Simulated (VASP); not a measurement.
A run of VASP 6.6.1 is set up as follows.

File INCAR:

```
SYSTEM = CaO
  ALGO = Normal
  EDIFF = 1E-6
  ENCUT = 520
  GGA = PE
  ISIF = 2
  ISMEAR = -1
  LASPH = .TRUE.
  LCHARG = .TRUE.
  LELF = .TRUE.
  LREAL = .FALSE.
  LVHAR = .TRUE.
  LWAVE = .FALSE.
  NBANDS = 24
  NELM = 80
  PREC = Accurate
  SIGMA = 0.02
```

The input KPOINTS:

```
k-points
0
G
  12 12 6
  0 0 0
```

Contents of POSCAR:

```
CaO
1.0
    3.9808380002      0.0099520950      0.0000000000
   -1.9818002330      3.4425307890      0.0000000000
    0.0000000000      0.0000000000      4.7704440691
Ca O
2 2
Direct
    0.3325979119      0.6666742074     -0.0625000000
    0.6674020881      0.3333257926      0.4375000000
    0.3329273683      0.6666669208      0.4375000000
    0.6670726317      0.3333330792      0.9375000000
```

Potentials or basis: VASP PAW PBE potentials, release 64 (Ca_sv, O).

Launch:

```console
$ cat potpaw_PBE.64/Ca_sv/POTCAR potpaw_PBE.64/O/POTCAR > POTCAR
$ mpirun -np 1 vasp_std > vasp.out
```

Q: Estimate the band gap on the k mesh.

A: 3.19 eV.

Q: What does it give for the largest force?

A: 0.003 eV/Å.

Q: What does it give for the pressure?

A: 2.3 GPa.

Stress tensor (GPa, compression positive):
```
 2.11 -0.07  0.00
-0.07  2.11  0.00
 0.00  0.00  2.62
```

Caveat: the cell differs from its parent crystal (shear xy strain +0.5%); the structure was generated, so it needn't be the stable form of CaO. A k mesh can miss the band edges.

Cost: the PBE single point behind this (4 atoms in its input) took 4.1 min of wall time on one MPI rank of Intel Xeon Platinum 8559C (Emerald Rapids). The host was shared with other jobs.
